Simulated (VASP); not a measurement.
# VSi (rocksalt type) (Fm-3m) in VASP: a series of runs, part 2 of 3

VASP 6.6.1. Earlier steps stand in the parts before.

### 3 Relaxation of cell and atoms, LDA, target pressure 39 GPa, at which the enthalpy is minimised

INCAR reads:

```
  PREC = Accurate
  ENCUT = 600
  EDIFF = 1E-7
  ISMEAR = -1
  SIGMA = 0.1
  LREAL = False
  LASPH = True
  NELM = 100
  ALGO = Normal
  ISIF = 3
  LWAVE = False
  LCHARG = False
  GGA = CA
  IBRION = 2
  NSW = 32
  EDIFFG = -0.005
  PSTRESS = 390.0
```

KPOINTS reads:

```
Automatic mesh
0
Gamma
  14 14 14
```

POSCAR reads:

```
VSi
1.0
    0.0000000000      2.2588840968      2.2588840968
    2.2588840968      0.0000000000      2.2588840968
    2.2588840968      2.2588840968      0.0000000000
V Si
1 1
Direct
    0.0000000000      0.0000000000      0.0000000000
    0.5000000000      0.5000000000      0.5000000000
```

Potentials or basis: VASP PAW LDA potentials, release 64 (V_sv, Si).

The run is started by

```
$ cat potpaw_LDA.64/V_sv/POTCAR potpaw_LDA.64/Si/POTCAR > POTCAR
$ mpirun -np 1 vasp_std > vasp.out
```

OUTCAR:

```text
PREC = Accurate
   ENCUT = 600
   EDIFF = 1E-7
   ISMEAR = -1
   LREAL = False
   LASPH = True
   NELM = 100
   ISIF = 3
   GGA = CA
   IBRION = 2
   NSW = 32
   EDIFFG = -0.005
   PSTRESS = 390.0

 ion  position               nearest neighbor table
   1  0.000  0.000  0.000-   2 2.26   2 2.26   2 2.26   2 2.26   2 2.26   2 2.26
   2  0.500  0.500  0.500-   1 2.26   1 2.26   1 2.26   1 2.26   1 2.26   1 2.26

  LATTYP: Found a face centered cubic cell.
 ALAT       =     4.5177681936

  Lattice vectors:

 A1 = (   0.0000000000,   2.2588840968,   2.2588840968)
 A2 = (   2.2588840968,   0.0000000000,   2.2588840968)
 A3 = (   2.2588840968,   2.2588840968,   0.0000000000)

Analysis of symmetry for initial positions (statically):
=====================================================================
 Subroutine PRICEL returns:
 Original cell was already a primitive cell.

 Routine SETGRP: Setting up the symmetry group for a
 face centered cubic supercell.

 Subroutine GETGRP returns: Found 48 space group operations
 (whereof 48 operations were pure point group operations)
 out of a pool of 48 trial point group operations.

The static configuration has the point symmetry O_h .

Analysis of symmetry for dynamics (positions and initial velocities):
=====================================================================
 Subroutine PRICEL returns:
 Original cell was already a primitive cell.

 Routine SETGRP: Setting up the symmetry group for a
 face centered cubic supercell.

 Subroutine GETGRP returns: Found 48 space group operations
 (whereof 48 operations were pure point group operations)
 out of a pool of 48 trial point group operations.

The dynamic configuration has the point symmetry O_h .

 Subroutine INISYM returns: Found 48 space group operations
 (whereof 48 operations are pure point group operations),
 and found     1 'primitive' translations

----------------------------------------------------------------------------------------

                                     Primitive cell

  volume of cell :      23.0522

  direct lattice vectors                    reciprocal lattice vectors
     0.000000000  2.258884097  2.258884097    -0.221348232  0.221348232  0.221348232
     2.258884097  0.000000000  2.258884097     0.221348232 -0.221348232  0.221348232
     2.258884097  2.258884097  0.000000000     0.221348232  0.221348232 -0.221348232

  length of vectors
     3.194544526  3.194544526  3.194544526     0.383386383  0.383386383  0.383386383

  position of ions in fractional coordinates (direct lattice)
     0.000000000  0.000000000  0.000000000
     0.500000000  0.500000000  0.500000000

  ion indices of the primitive-cell ions
   primitive index   ion index
                 1           1
                 2           2

----------------------------------------------------------------------------------------

 KPOINTS: Automatic mesh

Automatic generation of k-mesh.
 Grid dimensions read from file:
 generate k-points for:   14   14   14

 Generating k-lattice:

  Cartesian coordinates                     Fractional coordinates (reciprocal lattice)
    -0.015810588  0.015810588  0.015810588     0.071428571  0.000000000  0.000000000
     0.015810588 -0.015810588  0.015810588     0.000000000  0.071428571  0.000000000
     0.015810588  0.015810588 -0.015810588     0.000000000  0.000000000  0.071428571
[... 44 lines left out ...]
   ions per type =               1   1
   NGX,Y,Z   is equivalent  to a cutoff of  14.57, 14.57, 14.57 a.u.
   NGXF,Y,Z  is equivalent  to a cutoff of  29.14, 29.14, 29.14 a.u.
 SYSTEM =  unknown system
   PREC   = accura    normal or accurate (medium, high low for compatibility)
   ISTART =      0    job   : 0-new  1-cont  2-samecut
   ICHARG =      2    charge: 1-file 2-atom 10-const
   ISPIN  =      1    spin polarized calculation?
   LNONCOLLINEAR =      F non collinear calculations
   LSORBIT =      F    spin-orbit coupling
   LASPH  =      T    aspherical Exc in radial PAW
   ENCUT  =  600.0 eV  44.10 Ry    6.64 a.u.   6.38  6.38  6.38*2*pi/ulx,y,z
   NELM   =    100;   NELMIN=  2; NELMDL= -5     # of ELM steps
   EDIFF  = 0.1E-06   stopping-criterion for ELM
   LREAL  =      F    real-space projection
   EDIFFG = -.5E-02   stopping-criterion for IOM
   NSW    =     32    number of steps for IOM
   IBRION =      2    ionic relax: 0-MD 1-quasi-New 2-CG
   NFREE  =      1    steps in history (QN), initial steepest desc. (CG)
   ISIF   =      3    stress and relaxation
   ISYM   =      2    0-nonsym 1-usesym 2-fastsym
   POTIM  = 0.5000    time-step for ionic-motion
   TEBEG  =    0.0;   TEEND  =   0.0 temperature during run
   PSTRESS=  390.0 pullay stress
   NELECT =      17.0000    total number of electrons
   NUPDOWN=      -1.0000    fix difference up-down
   EMIN   =  10.00;   EMAX   =-10.00  energy-range for DOS
   EFERMI =   0.00;   METHOD = LEGACY
   ISMEAR =    -1;   SIGMA  =   0.10  broadening in eV -4-tet -1-fermi 0-gaus
   EFERMI_NEDOS =   21; number of points for ismear=-14 and -15
   IALGO  =     38    algorithm
   IMIX   =      4    mixing-type and parameters
     AMIX     =   0.40;   BMIX     =  1.00
     AMIX_MAG =   1.60;   BMIX_MAG =  1.00
  volume/ion in A,a.u.               =      11.53        77.78
  Fermi-wavevector in a.u.,A,eV,Ry     =   1.479065  2.795027 29.764548  2.187633
  Thomas-Fermi vector in A             =   2.593269
   LORBIT       =      0    0 simple, 1 ext, 2 COOP (PROOUT), +10 PAW based schemes
   GGA     = CA    functional components
   LHFCALC =     F    Hartree Fock is set to
   AEXX    =    0.0000 exact exchange contribution
   IVDW    =     0    specifies the selected vdW correction
   LEPSILON=     F    determine dielectric tensor
   LRPA    =     F    only Hartree local field effects (RPA)
 conjugate gradient relaxation of ions
 non-spin polarized calculation
  energy-cutoff  :      600.00
  volume of cell :       23.05
 maximum number of plane-waves:       785
 NGX is ok and might be reduce to    28

--------------------------------------- Ionic step        1  -------------------------------------------

 number of electron      17.0000000 magnetization

 Free energy of the ion-electron system (eV)
  ---------------------------------------------------
  ext. energy  EPLUGINS =         0.00000000
  ---------------------------------------------------
  free energy    TOTEN  =       -15.53564857 eV

  energy without entropy =      -15.49151795  energy(sigma->0) =      -15.51358326

------------------------ aborting loop because EDIFF is reached ----------------------------------------

  FORCE on cell =-STRESS in cart. coord.  units (eV):
  Direction    XX          YY          ZZ          XY          YZ          ZX
  --------------------------------------------------------------------------------------
  -------------------------------------------------------------------------------------
  Total        5.7045803      5.7045803      5.7045803      0.0000000      0.0000000      0.0000000
  in kB      396.4810528    396.4810528    396.4810528      0.0000000      0.0000000      0.0000000
  external PRESSURE =       6.4810528 kB  Pullay stress =     390.0000000 kB
[... 63 lines left out ...]
--------------------------------------- Ionic step        3  -------------------------------------------

 number of electron      17.0000000 magnetization

 Free energy of the ion-electron system (eV)
  ---------------------------------------------------
  ext. energy  EPLUGINS =         0.00000000
  ---------------------------------------------------
  free energy    TOTEN  =       -15.54848251 eV

  energy without entropy =      -15.50415148  energy(sigma->0) =      -15.52631699

 E-fermi :  12.4644     XC(G=0): -13.0428

 val. band max:       12.4104408865   @ k =  -0.2857   0.1429   0.0000
 cond. band min:      12.4952914241   @ k =   0.3571   0.0714   0.0000
 fundamental gap:      0.0848505376
 Fermi energy:        12.4644075251

 k-point     1 :       0.0000    0.0000    0.0000
  band No.  band energies     occupation
      1     -50.8172      2.00000
      2     -25.1170      2.00000
      3     -25.1170      2.00000
      4     -25.1170      2.00000
      5      -0.0530      2.00000
      6      11.0026      2.00000
      7      11.0026      2.00000
      8      11.0026      2.00000
      9      11.5918      1.99968
     10      11.5918      1.99968
     11      17.1816      0.00000
     12      17.1816      0.00000
[... 331 lines left out ...]
 k-point    24 :       0.2857    0.1429    0.0000
  band No.  band energies     occupation
      1     -50.8011      2.00000
      2     -25.2311      2.00000
      3     -25.1477      2.00000
      4     -25.1453      2.00000
      5       1.6116      2.00000
      6       9.1126      2.00000
      7       9.6885      2.00000
      8      10.6539      2.00000
      9      11.6655      1.99932
     10      12.3944      1.33637
     11      16.0001      0.00000
     12      17.5363      0.00000

 [... further k-points ...]
[... 5 lines left out ...]
  --------------------------------------------------------------------------------------
  -------------------------------------------------------------------------------------
  Total        5.6235286      5.6235286      5.6235286     -0.0000000     -0.0000000      0.0000000
  in kB      389.9634432    389.9634432    389.9634432     -0.0000000     -0.0000000      0.0000000
  external PRESSURE =      -0.0365568 kB  Pullay stress =     390.0000000 kB
[... 21 lines left out ...]
  energy  without entropy=      -15.5041514816  energy(sigma->0) =      -15.52631699

  enthalpy is  TOTEN    =        -9.9244267727 eV   P V=        5.6240557327

 reached required accuracy - stopping structural energy minimisation
```

CONTCAR:

```text
VSi
   1.00000000000000
     0.0000000000000000    2.2605903281502053    2.2605903281502053
     2.2605903281502053    0.0000000000000000    2.2605903281502053
     2.2605903281502053    2.2605903281502053   -0.0000000000000000
  V               Si
     1     1
Direct
     0.0000000000000000    0.0000000000000000    0.0000000000000000
     0.5000000000000000    0.5000000000000000    0.5000000000000000

  0.00000000E+00  0.00000000E+00  0.00000000E+00
  0.00000000E+00  0.00000000E+00  0.00000000E+00
```

Wall time 67 s (1 thread of Intel Xeon 8481C, shared host); peak memory 0.18 GiB.

What came out:

```
Free energy                                                : -15.5485 eV
Relaxed volume                                             : 11.55 Å³/atom
Relaxed cell                                               : a = 3.197 Å, b = 3.197 Å, c = 3.197 Å, α = 60.00°, β = 60.00°, γ = 60.00°
Space group after relaxing (to 0.1 Å)                      : Fm-3m (No. 225)
Energy change on relaxing (the run minimises the enthalpy) : -6.4 meV/atom
Ionic steps                                                : 3
Pressure after relaxing                                    : 39.0 GPa
Band gap on the k mesh                                     : zero (an odd number of electrons rules out a gap without spin polarisation)
```

The path:
| step | energy change (eV) | largest force (eV/Å) | pressure (GPa) | volume (Å³) |
| --- | --- | --- | --- | --- |
| 1 | 0.0000 | 0.0000 | 39.65 | 23.05 |
| 2 | -0.0376 | 0.0000 | 37.70 | 23.21 |
| 3 | -0.0128 | 0.0000 | 39.00 | 23.10 |

Final structure:
```
CELL_PARAMETERS angstrom
0.00000 2.26059 2.26059
2.26059 0.00000 2.26059
2.26059 2.26059 0.00000
ATOMIC_POSITIONS crystal
V 0.00000 0.00000 0.00000
Si 0.50000 0.50000 0.50000
```

Levels at points of the mesh, in eV from the Fermi level:
| k point | band 6 | band 7 | band 8 | band 9 | band 10 | band 11 |
| --- | --- | --- | --- | --- | --- | --- |
| (0.00, 0.00, 0.00) | -1.46 | -1.46 | -1.46 | -0.87 | -0.87 | 4.72 |
| (0.50, 0.00, 0.00) | -7.06 | -3.07 | -3.07 | 0.98 | 0.98 | 2.35 |
| (0.50, 0.50, 0.00) | -4.82 | -3.72 | 0.13 | 0.54 | 0.54 | 1.49 |

Caveat: the cell is relaxed towards a set pressure, so the run minimises the enthalpy, not the energy; an odd number of electrons without spin polarisation forces a metal; a magnetic or distorted state may lie lower.

(Continued in part 3 of 3.)

The gap in the log of VASP goes by the Fermi energy; the results here count the filled bands.